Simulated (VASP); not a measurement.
A run of VASP 6.6.1 is set up as follows.

Contents of INCAR:

```
SYSTEM = Nb5Ga8N12
PREC     = Accurate       ! precision mode
ENCUT    = 520            ! plane-wave cutoff, eV
EDIFF    = 1E-6           ! SCF threshold, eV
ISMEAR   = 0              ! smearing method
SIGMA    = 0.05           ! smearing width, eV
LREAL    = .False.        ! projectors in reciprocal space
LASPH    = .True.         ! aspherical terms in the spheres
NELM     = 120            ! most SCF steps
ALGO     = Normal         ! electronic algorithm
ISIF     = 2              ! what is computed and relaxed
LWAVE    = .False.        ! write WAVECAR
LCHARG   = .False.        ! write CHGCAR
GGA      = PE             ! functional
NBANDS   = 132            ! bands
GGA_COMPAT= .False.
```

The input KPOINTS:

```
Automatic mesh
0
Gamma
  12 12 1
  0 0 0
```

POSCAR

```
Nb5Ga8N12
1.0
    3.1900000000      0.0000000000      0.0000000000
   -1.5950000000      2.7626210381      0.0000000000
    0.0000000000      0.0000000000     32.7105745980
Ga N Nb
8 12 5
Direct
    0.3333333333      0.6666666667      0.0039818862
    0.6666666667      0.3333333333      0.0835448828
    0.3333333333      0.6666666667      0.1629365808
    0.6666666667      0.3333333333      0.2423254765
    0.3333333333      0.6666666667      0.3217074302
    0.6666666667      0.3333333333      0.4010941242
    0.3333333333      0.6666666667      0.4804949222
    0.6666666667      0.3333333333      0.5624184322
    0.3333333333      0.6666666667      0.0630858011
    0.6666666667      0.3333333333      0.1425201015
    0.3333333333      0.6666666667      0.2219301771
    0.6666666667      0.3333333333      0.3013298220
    0.3333333333      0.6666666667      0.3807236897
    0.6666666667      0.3333333333      0.4601278626
    0.3333333333      0.6666666667      0.5395650216
    0.3333333333      0.6666666667      0.6673769679
    0.0000000000      0.0000000000      0.7431266036
    0.6666666667      0.3333333333      0.8206254698
    0.3333333333      0.6666666667      0.8948003323
    0.0000000000      0.0000000000      0.9803193780
    0.0000000000      0.0000000000      0.6357229842
    0.6666666667      0.3333333333      0.7042942291
    0.3333333333      0.6666666667      0.7822876514
    0.0000000000      0.0000000000      0.8573642311
    0.6666666667      0.3333333333      0.9278239136
```

Potentials or basis: VASP PAW PBE potentials, release 64 (Ga_d, N, Nb_sv).

Run with:

```bash
$ cat potpaw_PBE.64/Ga_d/POTCAR potpaw_PBE.64/N/POTCAR potpaw_PBE.64/Nb_sv/POTCAR > POTCAR
$ mpirun -np 1 vasp_std > vasp.out
```

**Question.** Estimate the band gap on the k mesh.

**Answer.** Zero (an odd number of electrons rules out a gap without spin polarisation).

**Question.** What does it give for the largest force?

**Answer.** 0.292 eV/Å.

**Question.** Predict the pressure.

**Answer.** 2.9 GPa.

Stress tensor (GPa, compression positive):
```
1.03 0.00 0.00
0.00 1.03 0.00
0.00 0.00 6.58
```

The PBE single point behind this (25 atoms in its input) took 70 min (wall time) on one MPI rank of Intel Xeon 8259CL. The host was shared, so the time is rough.
